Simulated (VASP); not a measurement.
Here is a VASP 6.6.1 calculation.

File INCAR:

```
PREC = Accurate
ENCUT = 500
EDIFF = 1E-6
ISMEAR = 0
SIGMA = 0.2
LREAL = False
LASPH = True
NELM = 120
ALGO = Normal
ISIF = 2
LWAVE = False
LCHARG = False
GGA = PE
NBANDS = 28
GGA_COMPAT = False
```

File KPOINTS:

```
regular mesh
0
Gamma
  6 6 6
```

POSCAR

```
RuW2
1.0
    0.0000000000      3.0052594754      3.0052594754
    3.0052594754      0.0000000000      3.0052594754
    3.0052594754      3.0052594754      0.0000000000
Ru W
1 2
Direct
    0.0000000000      0.0000000000      0.0000000000
    0.2500000000      0.2500000000      0.2500000000
    0.7500000000      0.7500000000      0.7500000000
```

Potentials or basis: VASP PAW PBE potentials, release 64 (Ru_pv, W_sv).

Run with:

```bash
$ cat potpaw_PBE.64/Ru_pv/POTCAR potpaw_PBE.64/W_sv/POTCAR > POTCAR
$ mpirun -np 1 vasp_std > vasp.out
```

**Question.** What does it give for the pressure?

**Answer.** 0.4 GPa.

**Question.** Estimate the band gap on the k mesh.

**Answer.** Zero (bands 21 and 22 overlap by 1.15 eV).

Caveat: spin-orbit coupling is left out, which moves the levels of the heavy elements.

Cost: the PBE single point behind this (3 atoms in its input) took 14 s on one MPI rank of Intel Xeon (Emerald Rapids). The host was shared, so the time is rough.
